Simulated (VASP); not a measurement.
# BeH2 (P6_422) in VASP: notebook, part 2 of 2

VASP 6.6.1. The steps go on from the part before.

### Step 3. Single point, PBE

INCAR

```
ALGO = Normal ; EDIFF = 1E-6
ENCUT = 520 ; GGA = PE
ISIF = 2 ; ISMEAR = 0
LASPH = True ; LCHARG = False
LREAL = False ; LWAVE = False
NBANDS = 16 ; NELM = 80
PREC = Accurate ; SIGMA = 0.02
```

KPOINTS

```
k-points
0
Gamma
  6 6 6
```

POSCAR

```
BeH2
1.0
    4.3768556856      0.0000000289      0.0000000000
   -2.1884278678      3.7904681980      0.0000000000
    0.0000000000      0.0000000000      4.7185229000
Be H
3 6
Direct
    0.0000000000      0.5000000000      0.3333333333
    0.5000000000      0.5000000000      0.6666666667
    0.5000000000      0.0000000000      0.0000000000
    0.8077630000      0.6155260000      0.5000000000
    0.1922370000      0.3844740000      0.5000000000
    0.8077630000      0.1922370000      0.1666666667
    0.1922370000      0.8077630000      0.1666666667
    0.3844740000      0.1922370000      0.8333333333
    0.6155260000      0.8077630000      0.8333333333
```

Potentials or basis: VASP PAW PBE potentials, release 64 (Be, H).

The run is started by

```
> cat potpaw_PBE.64/Be/POTCAR potpaw_PBE.64/H/POTCAR > POTCAR
> mpirun -np 1 vasp_std > vasp.out
```

OUTCAR:

```text
EDIFF = 1E-6
   ENCUT = 520
   GGA = PE
   ISIF = 2
   ISMEAR = 0
   LASPH = True
   LREAL = False
   NELM = 80
   PREC = Accurate

 ion  position               nearest neighbor table
   1  0.000  0.500  0.333-   6 1.42   7 1.42   4 1.42   5 1.42
   2  0.500  0.500  0.667-   8 1.42   9 1.42   4 1.42   5 1.42
   3  0.500  0.000  0.000-   8 1.42   9 1.42   6 1.42   7 1.42
   4  0.808  0.616  0.500-   1 1.42   2 1.42
   5  0.192  0.384  0.500-   1 1.42   2 1.42
   6  0.808  0.192  0.167-   1 1.42   3 1.42
   7  0.192  0.808  0.167-   1 1.42   3 1.42
[... 675 lines left out ...]
  Total       -0.0034738     -0.0034738     -0.0122481     -0.0000000     -0.0000000      0.0000000
  in kB       -0.0710981     -0.0710981     -0.2506796     -0.0000000     -0.0000000      0.0000000
  external PRESSURE =      -0.1309586 kB  Pullay stress =       0.0000000 kB

 VOLUME and BASIS-vectors are now :
 -----------------------------------------------------------------------------
  energy-cutoff  :      520.00
  volume of cell :       78.28
      direct lattice vectors                 reciprocal lattice vectors
     4.376855686  0.000000029  0.000000000     0.228474519  0.131909827  0.000000000
    -2.188427868  3.790468198  0.000000000    -0.000000002  0.263819651  0.000000000
     0.000000000  0.000000000  4.718522900     0.000000000  0.000000000  0.211930729

 POSITION                                       TOTAL-FORCE (eV/Angst)
 -----------------------------------------------------------------------------------
     -1.09421      1.89523      1.57284        -0.000000      0.000000     -0.000000
      1.09421      1.89523      3.14568        -0.000000      0.000000     -0.000000
      2.18843      0.00000      0.00000        -0.000000      0.000000     -0.000000
      2.18843      2.33313      2.35926        -0.000000      0.004445     -0.000000
     -0.00000      1.45734      2.35926         0.000000     -0.004445     -0.000000
      3.11477      0.72867      0.78642         0.003849     -0.002222      0.000000
     -0.92634      3.06180      0.78642        -0.003849      0.002222      0.000000
      1.26209      0.72867      3.93210        -0.003849     -0.002222     -0.000000
      0.92634      3.06180      3.93210         0.003849      0.002222     -0.000000
 -----------------------------------------------------------------------------------
    total drift:                               -0.000000      0.000000     -0.000000

  FREE ENERGIE OF THE ION-ELECTRON SYSTEM (eV)
  ---------------------------------------------------
  free  energy   TOTEN  =       -31.7859220762 eV

  energy  without entropy=      -31.7859220762  energy(sigma->0) =      -31.78592208
```

OSZICAR:

```text
N       E                     dE             d eps       ncg     rms          rms(c)
DAV:   1    -0.207356919948E+01   -0.20736E+01   -0.45750E+03   896   0.601E+02
DAV:   2    -0.323578564494E+02   -0.30284E+02   -0.28898E+02  1192   0.105E+02
DAV:   3    -0.337522542494E+02   -0.13944E+01   -0.13917E+01  1264   0.208E+01
DAV:   4    -0.337575611188E+02   -0.53069E-02   -0.53066E-02  1072   0.138E+00
DAV:   5    -0.337575886963E+02   -0.27578E-04   -0.27577E-04  1280   0.945E-02    0.835E+00
DAV:   6    -0.323615985550E+02    0.13960E+01   -0.48283E-01  1048   0.327E+00    0.460E+00
DAV:   7    -0.317677007202E+02    0.59390E+00   -0.99295E-01  1144   0.493E+00    0.615E-01
DAV:   8    -0.317867491551E+02   -0.19048E-01   -0.51843E-02   992   0.107E+00    0.210E-01
DAV:   9    -0.317856477457E+02    0.11014E-02   -0.14224E-03  1288   0.185E-01    0.421E-02
DAV:  10    -0.317859242085E+02   -0.27646E-03   -0.53990E-04  1040   0.119E-01    0.175E-02
DAV:  11    -0.317859210621E+02    0.31464E-05   -0.23162E-05  1200   0.234E-02    0.745E-03
DAV:  12    -0.317859220963E+02   -0.10342E-05   -0.32330E-06  1088   0.970E-03    0.169E-03
DAV:  13    -0.317859220762E+02    0.20116E-07   -0.95367E-08   784   0.154E-03
   1 F= -.31785922E+02 E0= -.31785922E+02  d E =-.188618E-17
```

Wall time 56 s (1 thread of Oxide Virtual Turin-like, shared host); peak memory 0.17 GiB.

What came out:

| Quantity | Value |
| --- | --- |
| Free energy | -31.7859 eV |
| Pressure | 0.0 GPa |
| Largest force | 0.004 eV/Å |
| Band gap on the k mesh | 6.00 eV (least direct gap 6.59 eV) |

Forces in eV/Å, atoms in the order of the input:
```
Be   0.000  0.000  0.000
Be   0.000  0.000  0.000
Be   0.000  0.000  0.000
H    0.000  0.004  0.000
H    0.000 -0.004  0.000
H    0.004 -0.002  0.000
H   -0.004  0.002  0.000
H   -0.004 -0.002  0.000
H    0.004  0.002  0.000
```

### Step 4. Relaxation of cell and atoms, PBE

INCAR

```
SYSTEM = BeH2
PREC = Accurate ; ENCUT = 600
EDIFF = 1E-6 ; ISMEAR = 0
SIGMA = 0.02 ; LREAL = .FALSE.
LASPH = .TRUE. ; NELM = 60
ALGO = Normal ; ISIF = 3
LWAVE = .FALSE. ; LCHARG = .FALSE.
GGA = PE ; IBRION = 2
NSW = 100 ; EDIFFG = -0.01
```

KPOINTS

```
regular mesh
0
G
  6 6 6
  0 0 0
```

POSCAR

```
BeH2
1.0
    4.3768557000      0.0000000000      0.0000000000
   -2.1884279000      3.7904682000      0.0000000000
    0.0000000000      0.0000000000      4.7185229000
Be H
3 6
Direct
    0.0000000000      0.5000000000      0.3333333000
    0.5000000000      0.5000000000      0.6666667000
    0.5000000000      0.0000000000      0.0000000000
    0.8077630000      0.6155260000      0.5000000000
    0.1922370000      0.3844740000      0.5000000000
    0.8077630000      0.1922370000      0.1666667000
    0.1922370000      0.8077630000      0.1666667000
    0.3844740000      0.1922370000      0.8333333000
    0.6155260000      0.8077630000      0.8333333000
```

The run is started by

```
> cat potpaw_PBE.64/Be/POTCAR potpaw_PBE.64/H/POTCAR > POTCAR
> mpirun -np 1 vasp_std > vasp.out
```

Wall time 27 s (1 thread of Oxide Virtual Turin-like, shared host); peak memory 0.18 GiB.

It converged, with:

```yaml
Free_energy: -31.7893 eV
Pressure_after_relaxing: 0.1 GPa
Largest_force_after_relaxing: 0.004 eV/Å
Band_gap_on_the_k_mesh: 6.00 eV (least direct gap 6.59 eV)
```

Forces in eV/Å, atoms in the order of the input:
```
Be   0.000  0.000  0.000
Be   0.000  0.000  0.000
Be   0.000  0.000  0.000
H    0.000  0.004  0.000
H    0.000 -0.004  0.000
H    0.003 -0.002  0.000
H   -0.003  0.002  0.000
H   -0.003 -0.002  0.000
H    0.003  0.002  0.000
```

Final structure:
```
CELL_PARAMETERS angstrom
4.37686 0.00000 0.00000
-2.18843 3.79047 0.00000
0.00000 0.00000 4.71852
ATOMIC_POSITIONS crystal
Be 0.00000 0.50000 0.33333
Be 0.50000 0.50000 0.66667
Be 0.50000 0.00000 0.00000
H 0.80776 0.61553 0.50000
H 0.19224 0.38447 0.50000
H 0.80776 0.19224 0.16667
H 0.19224 0.80776 0.16667
H 0.38447 0.19224 0.83333
H 0.61553 0.80776 0.83333
```

Levels at points of the mesh, in eV from the valence-band top:
```tsv
k point	band 3	band 4	band 5	band 6	band 7	band 8	band 9	band 10
(0.00, 0.00, 0.00)	-1.86	-0.82	-0.82	-0.33	7.51	7.51	9.16	9.43
(0.50, 0.00, 0.00)	-1.91	-1.02	-0.71	-0.64	6.39	6.45	8.03	8.37
(0.00, 0.00, 0.50)	-1.06	-0.29	-0.29	0.00	7.02	7.02	7.57	7.57
(0.50, 0.00, 0.50)	-2.58	-2.04	-0.83	-0.60	6.00	6.44	8.55	8.82
```

Caveat: the relaxation stopped at its first step, so nothing moved.

### Step 5. Summary

```tsv
task	cell	k mesh	cutoff (eV)	smearing	gap on the mesh (eV)	pressure (GPa)
single point	as given	6 × 6 × 4	520	gaussian 0.1 eV	6.00	0.0
single point	as given	6 × 6 × 6	520	gaussian 0.02 eV	6.00	0.0
relaxation of cell and atoms	relaxed	6 × 6 × 6	600	gaussian 0.02 eV	6.00	0.1
```

Alike in all rows: level PBE; potentials or basis VASP PAW PBE potentials, release 64 (Be, H); no spin polarisation.

Caveats: the relaxation stopped at its first step, so nothing moved (at least some runs).

Absolute energies hang on the potentials; compare differences alone.
